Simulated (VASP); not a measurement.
# BaTe (Pm-3m) in VASP: single point with r2SCAN

Aim: the single point of BaTe with r2SCAN.

Everything below comes from runs of VASP 6.6.1. Logs are shortened: lines on timing, memory, paths and dates and some standing lists are left out, and cuts for length are marked.

## Step 1: The cell of the first run

The structure is cubic, space group Pm-3m (No. 221). Conventional cell: a = 4.245 Å, b = 4.245 Å, c = 4.245 Å, α = 90.00°, β = 90.00°, γ = 90.00°. Within 4.8 Å of Ba (site symmetry m-3m) lie 8 Te at 3.68 Å and 6 Ba at 4.24 Å. Within 4.8 Å of Te (site symmetry m-3m) lie 8 Ba at 3.68 Å and 6 Te at 4.24 Å.

## Step 2: Single point, r2SCAN

The input, POSCAR:

```
BaTe
1.0
    4.2448181598      0.0000000000      0.0000000000
    0.0000000000      4.2448181598      0.0000000000
    0.0000000000      0.0000000000      4.2448181598
Ba Te
1 1
Direct
    0.0000000000      0.0000000000      0.0000000000
    0.5000000000      0.5000000000      0.5000000000
```

The input, INCAR.step1:

```
PREC     = Accurate       # precision mode
ENCUT    = 550            # plane-wave cutoff, eV
ISMEAR   = 0              # smearing method
SIGMA    = 0.01           # smearing width, eV
LREAL    = False          # projectors in reciprocal space
LASPH    = True           # aspherical terms in the spheres
NELM     = 120            # most SCF steps
NBANDS   = 15             # bands
GGA      = PE             # functional
ALGO     = Normal         # electronic algorithm
EDIFF    = 1E-5           # SCF threshold, eV
LWAVE    = True           # write WAVECAR
LCHARG   = False          # write CHGCAR
GGA_COMPAT= False
```

The input, INCAR.step2:

```
PREC     = Accurate       # precision mode
ENCUT    = 550            # plane-wave cutoff, eV
EDIFF    = 1E-6           # SCF threshold, eV
ISMEAR   = 0              # smearing method
SIGMA    = 0.01           # smearing width, eV
LREAL    = False          # projectors in reciprocal space
LASPH    = True           # aspherical terms in the spheres
NELM     = 120            # most SCF steps
ALGO     = Normal         # electronic algorithm
ISIF     = 2              # what is computed and relaxed
LWAVE    = False          # write WAVECAR
LCHARG   = False          # write CHGCAR
METAGGA  = R2SCAN         # meta-GGA
LMIXTAU  = True         
NBANDS   = 15             # bands
ISTART   = 1            
GGA_COMPAT= False
```

The input, KPOINTS:

```
Automatic mesh
0
Gamma
  6 6 6
```

Potentials or basis: VASP PAW PBE potentials, release 64 (Ba_sv, Te).

Command:

```bash
$ cat potpaw_PBE.64/Ba_sv/POTCAR potpaw_PBE.64/Te/POTCAR > POTCAR
$ cp INCAR.step1 INCAR
$ mpirun -np 1 vasp_std > vasp.out
$ cp INCAR.step2 INCAR
$ mpirun -np 1 vasp_std > vasp.out
```

OUTCAR:

```text
PREC = Accurate
   ENCUT = 550
   EDIFF = 1E-6
   ISMEAR = 0
   LREAL = False
   LASPH = True
   NELM = 120
   ISIF = 2
   METAGGA = R2SCAN
   ISTART = 1

 ion  position               nearest neighbor table
   1  0.000  0.000  0.000-   2 3.68   2 3.68   2 3.68   2 3.68   2 3.68   2 3.68   2 3.68   2 3.68

   2  0.500  0.500  0.500-   1 3.68   1 3.68   1 3.68   1 3.68   1 3.68   1 3.68   1 3.68   1 3.68

  LATTYP: Found a simple cubic cell.
 ALAT       =     4.2448181598

  Lattice vectors:

 A1 = (   4.2448181598,   0.0000000000,   0.0000000000)
 A2 = (   0.0000000000,   4.2448181598,   0.0000000000)
 A3 = (   0.0000000000,   0.0000000000,   4.2448181598)

Analysis of symmetry for initial positions (statically):
=====================================================================
 Subroutine PRICEL returns:
 Original cell was already a primitive cell.

 Routine SETGRP: Setting up the symmetry group for a
 simple cubic supercell.

 Subroutine GETGRP returns: Found 48 space group operations
 (whereof 48 operations were pure point group operations)
 out of a pool of 48 trial point group operations.

The static configuration has the point symmetry O_h .

Analysis of symmetry for dynamics (positions and initial velocities):
=====================================================================
 Subroutine PRICEL returns:
 Original cell was already a primitive cell.

 Routine SETGRP: Setting up the symmetry group for a
 simple cubic supercell.

 Subroutine GETGRP returns: Found 48 space group operations
 (whereof 48 operations were pure point group operations)
 out of a pool of 48 trial point group operations.

The dynamic configuration has the point symmetry O_h .

 Subroutine INISYM returns: Found 48 space group operations
 (whereof 48 operations are pure point group operations),
 and found     1 'primitive' translations

----------------------------------------------------------------------------------------

                                     Primitive cell

  volume of cell :      76.4852

  direct lattice vectors                    reciprocal lattice vectors
     4.244818160  0.000000000  0.000000000     0.235581352  0.000000000  0.000000000
     0.000000000  4.244818160  0.000000000     0.000000000  0.235581352  0.000000000
     0.000000000  0.000000000  4.244818160     0.000000000  0.000000000  0.235581352

  length of vectors
     4.244818160  4.244818160  4.244818160     0.235581352  0.235581352  0.235581352

  position of ions in fractional coordinates (direct lattice)
     0.000000000  0.000000000  0.000000000
     0.500000000  0.500000000  0.500000000

  ion indices of the primitive-cell ions
   primitive index   ion index
                 1           1
                 2           2

----------------------------------------------------------------------------------------

 KPOINTS: Automatic mesh

Automatic generation of k-mesh.
 Grid dimensions read from file:
 generate k-points for:    6    6    6

 Generating k-lattice:

  Cartesian coordinates                     Fractional coordinates (reciprocal lattice)
     0.039263559  0.000000000  0.000000000     0.166666667  0.000000000  0.000000000
     0.000000000  0.039263559  0.000000000     0.000000000  0.166666667  0.000000000
     0.000000000  0.000000000  0.039263559     0.000000000  0.000000000  0.166666667

  Length of vectors
     0.039263559  0.039263559  0.039263559

  Shift w.r.t. Gamma in fractional coordinates (k-lattice)
     0.000000000  0.000000000  0.000000000

 Subroutine IBZKPT returns following result:
 ===========================================

 Found     20 irreducible k-points:

 Following reciprocal coordinates:
            Coordinates               Weight
  0.000000  0.000000  0.000000      1.000000
  0.166667  0.000000  0.000000      6.000000
  0.333333  0.000000  0.000000      6.000000
  0.500000  0.000000  0.000000      3.000000
  0.166667  0.166667  0.000000     12.000000
  0.333333  0.166667  0.000000     24.000000
[... 12 lines left out ...]
  0.500000  0.500000  0.333333      6.000000
  0.500000  0.500000  0.500000      1.000000
   k-points           NKPTS =     20   k-points in BZ     NKDIM =     20   number of bands    NBANDS=     15
   number of dos      NEDOS =    301   number of ions     NIONS =      2
   total plane-waves  NPLWV =  32768
   dimension x,y,z NGX =    32 NGY =   32 NGZ =   32
   dimension x,y,z NGXF=    64 NGYF=   64 NGZF=   64
   ions per type =               1   1
   NGX,Y,Z   is equivalent  to a cutoff of  12.53, 12.53, 12.53 a.u.
   NGXF,Y,Z  is equivalent  to a cutoff of  25.07, 25.07, 25.07 a.u.
 SYSTEM =  unknown system
   PREC   = accura    normal or accurate (medium, high low for compatibility)
   ISTART =      1    job   : 0-new  1-cont  2-samecut
   ICHARG =      0    charge: 1-file 2-atom 10-const
   ISPIN  =      1    spin polarized calculation?
   LNONCOLLINEAR =      F non collinear calculations
   LSORBIT =      F    spin-orbit coupling
   LASPH  =      T    aspherical Exc in radial PAW
   ENCUT  =  550.0 eV  40.42 Ry    6.36 a.u.   8.12  8.12  8.12*2*pi/ulx,y,z
   NELM   =    120;   NELMIN=  2; NELMDL=  0     # of ELM steps
   EDIFF  = 0.1E-05   stopping-criterion for ELM
   LREAL  =      F    real-space projection
[... 7 lines left out ...]
   TEBEG  =    0.0;   TEEND  =   0.0 temperature during run
   PSTRESS=    0.0 pullay stress
   NELECT =      16.0000    total number of electrons
   NUPDOWN=      -1.0000    fix difference up-down
   EMIN   =  10.00;   EMAX   =-10.00  energy-range for DOS
   EFERMI =   0.00;   METHOD = LEGACY
   ISMEAR =     0;   SIGMA  =   0.01  broadening in eV -4-tet -1-fermi 0-gaus
   EFERMI_NEDOS =   21; number of points for ismear=-14 and -15
   IALGO  =     38    algorithm
   IMIX   =      4    mixing-type and parameters
     AMIX     =   0.40;   BMIX     =  1.00
     AMIX_MAG =   1.60;   BMIX_MAG =  1.00
  volume/ion in A,a.u.               =      38.24       258.07
  Fermi-wavevector in a.u.,A,eV,Ry     =   0.971827  1.836487 12.849998  0.944448
  Thomas-Fermi vector in A             =   2.102076
   LORBIT       =      0    0 simple, 1 ext, 2 COOP (PROOUT), +10 PAW based schemes
   METAGGA = R2SCAN    functional components
   LHFCALC =     F    Hartree Fock is set to
   AEXX    =    0.0000 exact exchange contribution
   IVDW    =     0    specifies the selected vdW correction
   LEPSILON=     F    determine dielectric tensor
   LRPA    =     F    only Hartree local field effects (RPA)
 non-spin polarized calculation
 Gauss-broadening in eV      SIGMA  =   0.01
  energy-cutoff  :      550.00
  volume of cell :       76.49
 maximum number of plane-waves:      2272
   NGX = 17   NGY = 17   NGZ = 17

 number of electron      15.9999999 magnetization

 Free energy of the ion-electron system (eV)
  ---------------------------------------------------
  ext. energy  EPLUGINS =         0.00000000
  ---------------------------------------------------
  free energy    TOTEN  =       -55.67492891 eV

  energy without entropy =      -55.67492891  energy(sigma->0) =      -55.67492891

 E-fermi :   3.8174     XC(G=0):  -9.2309

 val. band max:        3.7502498796   @ k =   0.5000   0.5000   0.0000
 cond. band min:       4.8518461364   @ k =   0.0000   0.0000   0.0000
 fundamental gap:      1.1015962569
 Fermi energy:         3.8173586930

 k-point     1 :       0.0000    0.0000    0.0000
  band No.  band energies     occupation
      1     -25.2423      2.00000
      2      -9.8549      2.00000
      3      -9.8549      2.00000
      4      -9.8549      2.00000
      5      -6.9660      2.00000
      6       3.3697      2.00000
      7       3.3697      2.00000
      8       3.3697      2.00000
      9       4.8518      0.00000
     10       4.8518      0.00000
     11       6.9652      0.00000
     12       8.7647      0.00000
     13       8.7647      0.00000
     14       8.7647      0.00000
     15      12.7483      0.00000

 k-point     2 :       0.1667    0.0000    0.0000
  band No.  band energies     occupation
      1     -25.2353      2.00000
      2     -10.0179      2.00000
      3      -9.8417      2.00000
      4      -9.8417      2.00000
      5      -6.7615      2.00000
      6       2.2257      2.00000
      7       3.2430      2.00000
      8       3.2430      2.00000
      9       5.0130      0.00000
     10       5.7478      0.00000
     11       7.9228      0.00000
     12       8.8617      0.00000
     13       8.8860      0.00000
     14       8.8860      0.00000
     15      11.3456      0.00000

 k-point     3 :       0.3333    0.0000    0.0000
  band No.  band energies     occupation
      1     -25.2213      2.00000
      2     -10.3032      2.00000
      3      -9.8151      2.00000
      4      -9.8151      2.00000
      5      -6.3616      2.00000
      6       0.8675      2.00000
      7       2.9955      2.00000
      8       2.9955      2.00000
      9       5.4158      0.00000
     10       7.4595      0.00000
     11       9.0792      0.00000
     12       9.2783      0.00000
     13       9.3388      0.00000
     14       9.3388      0.00000
     15       9.7498      0.00000

 k-point     4 :       0.5000    0.0000    0.0000
  band No.  band energies     occupation
      1     -25.2142      2.00000
      2     -10.4312      2.00000
      3      -9.8016      2.00000
      4      -9.8016      2.00000
      5      -6.1563      2.00000
      6       0.3208      2.00000
      7       2.8750      2.00000
      8       2.8750      2.00000
      9       5.6892      0.00000
     10       9.0606      0.00000
     11       9.1486      0.00000
     12       9.2032      0.00000
     13       9.4232      0.00000
     14       9.8113      0.00000
     15       9.8113      0.00000
[... 235 lines left out ...]
 k-point    18 :       0.5000    0.3333    0.3333
  band No.  band energies     occupation
      1     -25.1755      2.00000
      2     -10.1791      2.00000
      3     -10.0681      2.00000
      4     -10.0477      2.00000
      5      -6.1260      2.00000
      6       1.0491      2.00000
      7       1.1522      2.00000
      8       1.7281      2.00000
      9       7.1009      0.00000
     10       7.5758      0.00000
     11       7.7915      0.00000
     12      10.1691      0.00000
     13      10.3677      0.00000
     14      11.1290      0.00000
     15      11.4194      0.00000

 k-point    19 :       0.5000    0.5000    0.3333
  band No.  band energies     occupation
      1     -25.1692      2.00000
      2     -10.1478      2.00000
      3     -10.1478      2.00000
      4     -10.0388      2.00000
      5      -6.0606      2.00000
      6       0.9592      2.00000
      7       0.9592      2.00000
      8       1.2934      2.00000
      9       7.4181      0.00000
     10       8.3246      0.00000
     11       8.3246      0.00000
     12       9.9461      0.00000
     13      10.5304      0.00000
     14      11.2268      0.00000
     15      11.4357      0.00000

 k-point    20 :       0.5000    0.5000    0.5000
  band No.  band energies     occupation
      1     -25.1629      2.00000
      2     -10.1259      2.00000
      3     -10.1259      2.00000
      4     -10.1259      2.00000
      5      -5.9444      2.00000
      6       0.7641      2.00000
      7       0.7641      2.00000
      8       0.7641      2.00000
      9       9.0297      0.00000
     10       9.0297      0.00000
     11       9.0297      0.00000
     12      10.5697      0.00000
     13      10.5697      0.00000
     14      10.6184      0.00000
     15      10.6184      0.00000

------------------------ aborting loop because EDIFF is reached ----------------------------------------

  FORCE on cell =-STRESS in cart. coord.  units (eV):
  Direction    XX          YY          ZZ          XY          YZ          ZX
  --------------------------------------------------------------------------------------
  -------------------------------------------------------------------------------------
  Total        0.2073931      0.2073931      0.2073931      0.0000000      0.0000000      0.0000000
  in kB        4.3443783      4.3443783      4.3443783      0.0000000      0.0000000      0.0000000
  external PRESSURE =       4.3443783 kB  Pullay stress =       0.0000000 kB

 VOLUME and BASIS-vectors are now :
 -----------------------------------------------------------------------------
  energy-cutoff  :      550.00
  volume of cell :       76.49
      direct lattice vectors                 reciprocal lattice vectors
     4.244818160  0.000000000  0.000000000     0.235581352  0.000000000  0.000000000
     0.000000000  4.244818160  0.000000000     0.000000000  0.235581352  0.000000000
     0.000000000  0.000000000  4.244818160     0.000000000  0.000000000  0.235581352

 POSITION                                       TOTAL-FORCE (eV/Angst)
 -----------------------------------------------------------------------------------
      0.00000      0.00000      0.00000         0.000000      0.000000      0.000000
      2.12241      2.12241      2.12241         0.000000      0.000000      0.000000
 -----------------------------------------------------------------------------------
    total drift:                                0.000000      0.000000     -0.000000

  FREE ENERGIE OF THE ION-ELECTRON SYSTEM (eV)
  ---------------------------------------------------
  free  energy   TOTEN  =       -55.6749289081 eV

  energy  without entropy=      -55.6749289081  energy(sigma->0) =      -55.67492891
```

Run time: 67 s. Hardware: 1 thread of Intel Xeon Platinum 8259CL at 2.50GHz (Skylake/Cascade Lake), shared host; peak memory 0.19 GiB.

What came out:

```
Free energy            : -55.6749 eV
Pressure               : 0.4 GPa
Band gap on the k mesh : 1.10 eV (least direct gap 1.38 eV)
```

Levels at points of the mesh, in eV from the valence-band top:
| k point | band 5 | band 6 | band 7 | band 8 | band 9 | band 10 | band 11 | band 12 |
| --- | --- | --- | --- | --- | --- | --- | --- | --- |
| (0.00, 0.00, 0.00) | -10.72 | -0.38 | -0.38 | -0.38 | 1.10 | 1.10 | 3.22 | 5.01 |
| (0.50, 0.00, 0.00) | -9.91 | -3.43 | -0.88 | -0.88 | 1.94 | 5.31 | 5.40 | 5.45 |
| (0.50, 0.50, 0.00) | -10.11 | -2.11 | -2.11 | 0.00 | 1.38 | 3.05 | 3.32 | 3.32 |
| (0.50, 0.50, 0.50) | -9.69 | -2.99 | -2.99 | -2.99 | 5.28 | 5.28 | 5.28 | 6.82 |

Caveat: the structure was generated, so it needn't be the stable form of BaTe; the PAW data sets were made with another functional, which shifts forces and pressure a little; spin-orbit coupling is left out, which moves the levels of the heavy elements.
